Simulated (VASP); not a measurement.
# MgCd4S3 (Pm-3m) in VASP: notebook

MgCd4S3 is run at these levels: PBE; tasks: single point.

All numbers are computed with VASP 6.6.1; they aren't measurements. Logs are shortened: lines on timing, memory, paths and dates and some standing lists are left out, and cuts for length are marked.

**1. The cell of the first run**

Symmetry: Pm-3m, No. 221, cubic system. The conventional cell has a = 5.669 Å, b = 5.669 Å, c = 5.669 Å, α = 90.00°, β = 90.00°, γ = 90.00°. Mg (site symmetry m-3m) has 6 Cd at 2.83 Å within 3.7 Å. Cd (site symmetry 4/mmm) has 2 Mg at 2.83 Å and 4 S at 2.83 Å within 3.7 Å. Within 3.7 Å of Cd (site symmetry m-3m) lie 6 S at 2.83 Å. S (site symmetry 4/mmm) has 6 Cd at 2.83 Å within 3.7 Å.

The cell was generated, and may not be a known phase.

**2. Single point, PBE**

INCAR

```
  PREC = Accurate
  ENCUT = 600
  EDIFF = 1E-6
  ISMEAR = 0
  SIGMA = 0.2
  LREAL = False
  LASPH = True
  NELM = 120
  ALGO = Normal
  ISIF = 2
  LWAVE = False
  LCHARG = False
  GGA = PE
  NBANDS = 44
  GGA_COMPAT = False
```

KPOINTS

```
regular mesh
0
Gamma
  3 3 3
```

POSCAR

```
MgCd4S3
1.0
    5.6685760844      0.0000000000      0.0000000000
    0.0000000000      5.6685760844      0.0000000000
    0.0000000000      0.0000000000      5.6685760844
Mg Cd S
1 4 3
Direct
    0.5000000000      0.5000000000      0.5000000000
    0.0000000000      0.5000000000      0.5000000000
    0.5000000000      0.0000000000      0.5000000000
    0.5000000000      0.5000000000      0.0000000000
    0.0000000000      0.0000000000      0.0000000000
    0.5000000000      0.0000000000      0.0000000000
    0.0000000000      0.5000000000      0.0000000000
    0.0000000000      0.0000000000      0.5000000000
```

Potentials or basis: VASP PAW PBE potentials, release 64 (Mg, Cd, S).

Started as:

```console
> cat potpaw_PBE.64/Mg/POTCAR potpaw_PBE.64/Cd/POTCAR potpaw_PBE.64/S/POTCAR > POTCAR
> mpirun -np 1 vasp_std > vasp.out
```

OUTCAR:

```text
PREC = Accurate
   ENCUT = 600
   EDIFF = 1E-6
   ISMEAR = 0
   LREAL = False
   LASPH = True
   NELM = 120
   ISIF = 2
   GGA = PE

 ion  position               nearest neighbor table
   1  0.500  0.500  0.500-   2 2.83   3 2.83   4 2.83   4 2.83   3 2.83   2 2.83
   2  0.000  0.500  0.500-   1 2.83   7 2.83   8 2.83   7 2.83   8 2.83   1 2.83
   3  0.500  0.000  0.500-   1 2.83   6 2.83   8 2.83   6 2.83   1 2.83   8 2.83
   4  0.500  0.500  0.000-   1 2.83   6 2.83   7 2.83   1 2.83   6 2.83   7 2.83
   5  0.000  0.000  0.000-   6 2.83   7 2.83   8 2.83   8 2.83   7 2.83   6 2.83
   6  0.500  0.000  0.000-   3 2.83   4 2.83   5 2.83   3 2.83   4 2.83   5 2.83
   7  0.000  0.500  0.000-   2 2.83   4 2.83   5 2.83   2 2.83   5 2.83   4 2.83
   8  0.000  0.000  0.500-   2 2.83   3 2.83   5 2.83   5 2.83   2 2.83   3 2.83

  LATTYP: Found a simple cubic cell.
 ALAT       =     5.6685760844

  Lattice vectors:

 A1 = (   5.6685760844,   0.0000000000,   0.0000000000)
 A2 = (   0.0000000000,   5.6685760844,   0.0000000000)
 A3 = (   0.0000000000,   0.0000000000,   5.6685760844)

Analysis of symmetry for initial positions (statically):
=====================================================================
 Subroutine PRICEL returns:
 Original cell was already a primitive cell.

 Routine SETGRP: Setting up the symmetry group for a
 simple cubic supercell.

 Subroutine GETGRP returns: Found 48 space group operations
 (whereof 48 operations were pure point group operations)
 out of a pool of 48 trial point group operations.

The static configuration has the point symmetry O_h .

Analysis of symmetry for dynamics (positions and initial velocities):
=====================================================================
 Subroutine PRICEL returns:
 Original cell was already a primitive cell.

 Routine SETGRP: Setting up the symmetry group for a
 simple cubic supercell.

 Subroutine GETGRP returns: Found 48 space group operations
 (whereof 48 operations were pure point group operations)
 out of a pool of 48 trial point group operations.

The dynamic configuration has the point symmetry O_h .

 Subroutine INISYM returns: Found 48 space group operations
 (whereof 48 operations are pure point group operations),
 and found     1 'primitive' translations

----------------------------------------------------------------------------------------

                                     Primitive cell

  volume of cell :     182.1470

  direct lattice vectors                    reciprocal lattice vectors
     5.668576084  0.000000000  0.000000000     0.176411145  0.000000000  0.000000000
     0.000000000  5.668576084  0.000000000     0.000000000  0.176411145  0.000000000
     0.000000000  0.000000000  5.668576084     0.000000000  0.000000000  0.176411145

  length of vectors
     5.668576084  5.668576084  5.668576084     0.176411145  0.176411145  0.176411145

  position of ions in fractional coordinates (direct lattice)
     0.500000000  0.500000000  0.500000000
     0.000000000  0.500000000  0.500000000
     0.500000000  0.000000000  0.500000000
     0.500000000  0.500000000  0.000000000
     0.000000000  0.000000000  0.000000000
     0.500000000  0.000000000  0.000000000
     0.000000000  0.500000000  0.000000000
     0.000000000  0.000000000  0.500000000

  ion indices of the primitive-cell ions
   primitive index   ion index
                 1           1
                 2           2
                 3           3
                 4           4
                 5           5
                 6           6
                 7           7
                 8           8

----------------------------------------------------------------------------------------

 KPOINTS: regular mesh

Automatic generation of k-mesh.
 Grid dimensions read from file:
 generate k-points for:    3    3    3

 Generating k-lattice:

  Cartesian coordinates                     Fractional coordinates (reciprocal lattice)
     0.058803715  0.000000000  0.000000000     0.333333333  0.000000000  0.000000000
     0.000000000  0.058803715  0.000000000     0.000000000  0.333333333  0.000000000
     0.000000000  0.000000000  0.058803715     0.000000000  0.000000000  0.333333333

  Length of vectors
     0.058803715  0.058803715  0.058803715

  Shift w.r.t. Gamma in fractional coordinates (k-lattice)
     0.000000000  0.000000000  0.000000000

 Subroutine IBZKPT returns following result:
 ===========================================

 Found      4 irreducible k-points:

 Following reciprocal coordinates:
            Coordinates               Weight
  0.000000  0.000000  0.000000      1.000000
  0.333333  0.000000  0.000000      6.000000
  0.333333  0.333333  0.000000     12.000000
  0.333333  0.333333  0.333333      8.000000
   k-points           NKPTS =      4   k-points in BZ     NKDIM =      4   number of bands    NBANDS=     44
   number of dos      NEDOS =    301   number of ions     NIONS =      8
   total plane-waves  NPLWV = 110592
   dimension x,y,z NGX =    48 NGY =   48 NGZ =   48
   dimension x,y,z NGXF=    96 NGYF=   96 NGZF=   96
   ions per type =               1   4   3
   NGX,Y,Z   is equivalent  to a cutoff of  14.08, 14.08, 14.08 a.u.
   NGXF,Y,Z  is equivalent  to a cutoff of  28.15, 28.15, 28.15 a.u.
 SYSTEM =  unknown system
   PREC   = accura    normal or accurate (medium, high low for compatibility)
   ISTART =      0    job   : 0-new  1-cont  2-samecut
   ICHARG =      2    charge: 1-file 2-atom 10-const
   ISPIN  =      1    spin polarized calculation?
   LNONCOLLINEAR =      F non collinear calculations
   LSORBIT =      F    spin-orbit coupling
   LASPH  =      T    aspherical Exc in radial PAW
   ENCUT  =  600.0 eV  44.10 Ry    6.64 a.u.  11.32 11.32 11.32*2*pi/ulx,y,z
   NELM   =    120;   NELMIN=  2; NELMDL= -5     # of ELM steps
   EDIFF  = 0.1E-05   stopping-criterion for ELM
   LREAL  =      F    real-space projection
   EDIFFG = 0.1E-04   stopping-criterion for IOM
   NSW    =      0    number of steps for IOM
   IBRION =     -1    ionic relax: 0-MD 1-quasi-New 2-CG
   NFREE  =      0    steps in history (QN), initial steepest desc. (CG)
   ISIF   =      2    stress and relaxation
   ISYM   =      2    0-nonsym 1-usesym 2-fastsym
   POTIM  = 0.5000    time-step for ionic-motion
   TEBEG  =    0.0;   TEEND  =   0.0 temperature during run
   PSTRESS=    0.0 pullay stress
   NELECT =      68.0000    total number of electrons
   NUPDOWN=      -1.0000    fix difference up-down
   EMIN   =  10.00;   EMAX   =-10.00  energy-range for DOS
   EFERMI =   0.00;   METHOD = LEGACY
   ISMEAR =     0;   SIGMA  =   0.20  broadening in eV -4-tet -1-fermi 0-gaus
   EFERMI_NEDOS =   21; number of points for ismear=-14 and -15
   IALGO  =     38    algorithm
   IMIX   =      4    mixing-type and parameters
     AMIX     =   0.40;   BMIX     =  1.00
     AMIX_MAG =   1.60;   BMIX_MAG =  1.00
  volume/ion in A,a.u.               =      22.77       153.65
  Fermi-wavevector in a.u.,A,eV,Ry     =   1.178792  2.227594 18.905981  1.389550
  Thomas-Fermi vector in A             =   2.315114
   LORBIT       =      0    0 simple, 1 ext, 2 COOP (PROOUT), +10 PAW based schemes
   GGA     = PE    functional components
   LHFCALC =     F    Hartree Fock is set to
   AEXX    =    0.0000 exact exchange contribution
   IVDW    =     0    specifies the selected vdW correction
   LEPSILON=     F    determine dielectric tensor
   LRPA    =     F    only Hartree local field effects (RPA)
 non-spin polarized calculation
 Gauss-broadening in eV      SIGMA  =   0.20
  energy-cutoff  :      600.00
  volume of cell :      182.15
 maximum number of plane-waves:      6110
 NGX is ok and might be reduce to    48

 number of electron      68.0000013 magnetization

 Free energy of the ion-electron system (eV)
  ---------------------------------------------------
  ext. energy  EPLUGINS =         0.00000000
  ---------------------------------------------------
  free energy    TOTEN  =       -17.77113788 eV

  energy without entropy =      -17.71576295  energy(sigma->0) =      -17.74345041

 E-fermi :   3.1238     XC(G=0):  -9.8199

 val. band max:        3.0895494698   @ k =   0.3333   0.3333   0.3333
 cond. band min:       3.3027847655   @ k =   0.3333   0.3333   0.0000
 fundamental gap:      0.2132352958
 Fermi energy:         3.1238132113

 k-point     1 :       0.0000    0.0000    0.0000
  band No.  band energies     occupation
      1     -10.2462      2.00000
      2      -9.6809      2.00000
      3      -9.6809      2.00000
      4      -6.0982      2.00000
      5      -5.8591      2.00000
      6      -5.8591      2.00000
[... 36 lines left out ...]
     43       8.1020      0.00000
     44      10.9479      0.00000

 k-point     2 :       0.3333    0.0000    0.0000
  band No.  band energies     occupation
      1     -10.0602      2.00000
      2      -9.7273      2.00000
      3      -9.5970      2.00000
      4      -6.0395      2.00000
      5      -5.8491      2.00000
      6      -5.8458      2.00000
[... 36 lines left out ...]
     43       8.7093      0.00000
     44       9.1933      0.00000

 k-point     3 :       0.3333    0.3333    0.0000
  band No.  band energies     occupation
      1      -9.8861      2.00000
      2      -9.6644      2.00000
      3      -9.5919      2.00000
      4      -5.9923      2.00000
      5      -5.8866      2.00000
      6      -5.8743      2.00000
[... 36 lines left out ...]
     43       8.5491      0.00000
     44       8.8110      0.00000

 k-point     4 :       0.3333    0.3333    0.3333
  band No.  band energies     occupation
      1      -9.7343      2.00000
      2      -9.5723      2.00000
      3      -9.5723      2.00000
      4      -5.9623      2.00000
      5      -5.9137      2.00000
      6      -5.9137      2.00000
[... 36 lines left out ...]
     43       8.3395      0.00000
     44       8.3395      0.00000

------------------------ aborting loop because EDIFF is reached ----------------------------------------

  FORCE on cell =-STRESS in cart. coord.  units (eV):
  Direction    XX          YY          ZZ          XY          YZ          ZX
  --------------------------------------------------------------------------------------
  -------------------------------------------------------------------------------------
  Total       -0.2488769     -0.2488769     -0.2488769     -0.0000000      0.0000000      0.0000000
  in kB       -2.1891381     -2.1891381     -2.1891381     -0.0000000      0.0000000      0.0000000
  external PRESSURE =      -2.1891381 kB  Pullay stress =       0.0000000 kB

 VOLUME and BASIS-vectors are now :
 -----------------------------------------------------------------------------
  energy-cutoff  :      600.00
  volume of cell :      182.15
      direct lattice vectors                 reciprocal lattice vectors
     5.668576084  0.000000000  0.000000000     0.176411145  0.000000000  0.000000000
     0.000000000  5.668576084  0.000000000     0.000000000  0.176411145  0.000000000
     0.000000000  0.000000000  5.668576084     0.000000000  0.000000000  0.176411145

 POSITION                                       TOTAL-FORCE (eV/Angst)
 -----------------------------------------------------------------------------------
      2.83429      2.83429      2.83429         0.000000      0.000000      0.000000
      0.00000      2.83429      2.83429         0.000000      0.000000      0.000000
      2.83429      0.00000      2.83429         0.000000      0.000000      0.000000
      2.83429      2.83429      0.00000         0.000000      0.000000      0.000000
      0.00000      0.00000      0.00000         0.000000      0.000000      0.000000
      2.83429      0.00000      0.00000         0.000000      0.000000      0.000000
      0.00000      2.83429      0.00000         0.000000      0.000000      0.000000
      0.00000      0.00000      2.83429         0.000000      0.000000      0.000000
 -----------------------------------------------------------------------------------
    total drift:                                0.000000      0.000000      0.000000

  FREE ENERGIE OF THE ION-ELECTRON SYSTEM (eV)
  ---------------------------------------------------
  free  energy   TOTEN  =       -17.7711378773 eV

  energy  without entropy=      -17.7157629477  energy(sigma->0) =      -17.74345041
```

It took 52 s on 1 thread of Intel Xeon 8481C, shared host; peak memory 0.33 GiB.

What came out:

* Free energy: -17.7711 eV
* Pressure: -0.2 GPa
* Band gap on the k mesh: zero (bands 34 and 35 overlap by 1.28 eV)

Caveat: the k points lie up to 0.37 Å⁻¹ apart, too coarse for converged energies and pressures of a metal.

**3. Single point, PBE**

This run uses another cell than the first one, of 21.90 Å³/atom.

INCAR

```
PREC     = Accurate       # precision mode
ENCUT    = 600            # plane-wave cutoff, eV
EDIFF    = 1E-6           # SCF threshold, eV
ISMEAR   = 0              # smearing method
SIGMA    = 0.2            # smearing width, eV
LREAL    = F              # projectors in reciprocal space
LASPH    = T              # aspherical terms in the spheres
NELM     = 120            # most SCF steps
ALGO     = Normal         # electronic algorithm
ISIF     = 2              # what is computed and relaxed
LWAVE    = F              # write WAVECAR
LCHARG   = T              # write CHGCAR
GGA      = PE             # functional
LELF     = T              # ELF
LVHAR    = T            
NBANDS   = 44             # bands
GGA_COMPAT= F
```

KPOINTS

```
Automatic mesh
0
Gamma
  3 3 3
```

POSCAR

```
MgCd4S3
1.0
    5.5955784470      0.0000000000      0.0000000000
    0.0000000000      5.5955784470      0.0000000000
    0.0000000000      0.0000000000      5.5955784470
Mg Cd S
1 4 3
Direct
    0.5000000000      0.5000000000      0.5000000000
    0.5000000000      0.0000000000      0.0000000000
    0.0000000000      0.5000000000      0.0000000000
    0.0000000000      0.0000000000      0.5000000000
    0.0000000000      0.0000000000      0.0000000000
    0.0000000000      0.5000000000      0.5000000000
    0.5000000000      0.0000000000      0.5000000000
    0.5000000000      0.5000000000      0.0000000000
```

Potentials or basis: VASP PAW PBE potentials, release 64 (Mg, Cd, S).

Started as:

```console
> cat potpaw_PBE.64/Mg/POTCAR potpaw_PBE.64/Cd/POTCAR potpaw_PBE.64/S/POTCAR > POTCAR
> mpirun -np 1 vasp_std > vasp.out
```

Run time: 59 s. Hardware: 1 thread of Intel Xeon (Emerald Rapids), shared host; peak memory 0.32 GiB.

The run converged. Its results:

| Quantity | Value |
| --- | --- |
| Free energy | -19.5615 eV |
| Pressure | 1.0 GPa |
| Band gap on the k mesh | zero (bands 34 and 35 overlap by 0.69 eV) |

Levels at points of the mesh, in eV from the Fermi level:
```tsv
k point	band 31	band 32	band 33	band 34	band 35	band 36	band 37	band 38
(0.00, 0.00, 0.00)	-2.52	-2.52	-2.52	-0.78	-0.78	0.44	1.20	1.20
```

Caveat: the k points lie up to 0.37 Å⁻¹ apart, too coarse for converged energies and pressures of a metal; semilocal functionals underestimate gaps, and a narrow one can read as zero.

The gap in the log of VASP goes by the Fermi energy; the results here count the filled bands.